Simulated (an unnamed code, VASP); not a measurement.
Two plane-wave programs on FeNi

```
Fe Ni
1.0
     0.00000    2.19852    2.19852
     2.19852    0.00000    2.19852
     2.19852    2.19852    0.00000
Fe Ni
1 1
Cartesian
  0.0000 0.0000 0.0000
  2.1985 2.1985 2.1985
```

Change from the starting cell: species swapped into the GdP type (Fm-3m, No. 225).

Alike in both runs: task single point; functional PBE; k mesh 6 × 6 × 6; occupations gaussian, width 0.1 eV; collinear spin.

|  | VASP | unnamed code |
| --- | --- | --- |
| version | VASP 6.6.1 | unnamed code |
| potentials or method | VASP PAW PBE potentials, release 64 (Fe, Ni), cutoff 520 eV | scalar-relativistic, plane waves, PAW |
| valence electrons in the cell | 18 | 34 |

VASP gave:

| Property | Result |
| --- | --- |
| gap on the k mesh at the Fermi level (eV) | none |
| net moment per atom (μB) | 1.72 |
| size of the moment on the site where the two differ most (μB) | 2.65 |

Problem. Estimate the unnamed code's values.

Solution. gap on the k mesh at the Fermi level (eV): none; net moment per atom (μB): 1.71; size of the moment on the site where the two differ most (μB): 2.56.

Site moments also hang on the region over which each program counts them. A gap of «none» marks a metal or a gap that the smearing closes. With one functional, cell and mesh, what is left measures potentials, basis and numerics. VASP's potentials hold 18 valence electrons a cell and the unnamed code's 34, so a difference there can come from the potentials and not from the codes.

The k mesh is coarse, so the values compare programs but aren't converged.

How long it took:

- unnamed code: 3.1 s of wall time on 1 thread of an Arm Neoverse V1, started by `dft run input.yaml --threads 1 --pin off --max-ram 2560MiB --backend cpu --events-out ev --progress --plain --runs-dir out`.

Each time is that of a single run on a host shared with other jobs, which can slow it. A time includes anything else that the run computed. The unnamed code was a development build. These times show the scale of the cost.
